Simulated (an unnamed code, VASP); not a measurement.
# Two plane-wave programs on Si

INCAR

```
  PREC = Accurate
  ENCUT = 520
  EDIFF = 1E-6
  ISMEAR = 0
  SIGMA = 0.03
  LREAL = False
  LASPH = True
  NELM = 60
  ALGO = Normal
  ISIF = 2
  LWAVE = False
  LCHARG = False
  NBANDS = 16
```

The input KPOINTS:

```
regular mesh
0
Gamma
  12 12 6
```

File POSCAR:

```
Si
1.0
    4.0678030768     -0.0507524963      0.0000000000
   -2.0778544895      3.0872672257      0.0000000000
    0.0000000000      0.0000000000      6.2886938331
Si
4
Direct
    0.3333333333      0.6666666667      0.0630360460
    0.6666666667      0.3333333333      0.5630360460
    0.3333333333      0.6666666667      0.4369639540
    0.6666666667      0.3333333333      0.9369639540
```

Input for the unnamed code:

```yaml
crystal:
  lattice:
    - [4.0678030768, -0.0507524963, 0.0]
    - [-2.0778544895, 3.0872672257, 0.0]
    - [0.0, 0.0, 6.2886938331]
  atoms:
    - { symbol: Si, position: [0.3333333333, 0.6666666667, 0.063036046] }
    - { symbol: Si, position: [0.6666666667, 0.3333333333, 0.563036046] }
    - { symbol: Si, position: [0.3333333333, 0.6666666667, 0.436963954] }
    - { symbol: Si, position: [0.6666666667, 0.3333333333, 0.936963954] }
basis:
  ecutwfc: 420
kpoints:
  mp_grid: { grid: [12, 12, 6] }
hamiltonian:
  xc: lda
  pseudopotentials: { kind: paw, paw: { folder: soft_1 } }
scf:
  occupations: { method: gaussian, width: 0.03 }
output:
  forces: true
  stress: true
  eigenvalues: true
```

Change from the starting cell: engineering shear strain xy -0.0267, strain +e along x and -e along y +0.0700.

Alike in both runs: task single point; functional LDA; k mesh 12 × 12 × 6; occupations gaussian, width 0.03 eV; no spin polarisation.

|  | VASP | unnamed code |
| --- | --- | --- |
| version | VASP 6.6.1 | unnamed code |
| potentials or method | VASP PAW LDA potentials, release 64 (Si), cutoff 520 eV | scalar-relativistic, plane waves, PAW |
| valence electrons in the cell | 16 | 16 |

```tsv
	VASP	unnamed code	unnamed code less VASP
gap on the k mesh at the Fermi level (eV)	none	none	-
pressure (GPa)	1.7	1.7	-0.05
traceless stress, the component that is largest in VASP (GPa)	13.53	13.49	-0.035
rms of the force components (eV/Å)	0.907	0.906	-0.0011
```

LDA's correlation is that of Perdew and Zunger in VASP and of Perdew and Wang (1992) in the unnamed code. Atom by atom the forces differ by 0.001 eV/Å (rms over components). A gap of «none» marks a metal or a gap that the smearing closes.

Run times:

- unnamed code: 14 s of wall time on 2 threads of an Arm Neoverse N1, started by `dft run input.yaml --threads 2 --pin off --max-ram 4096MiB --backend cpu --events-out ev --progress --plain --runs-dir out`.

Each time is that of a single run on a host shared with other jobs, which can slow it. A time includes anything else that the run computed. The unnamed code was a development build. These times show the scale of the cost.
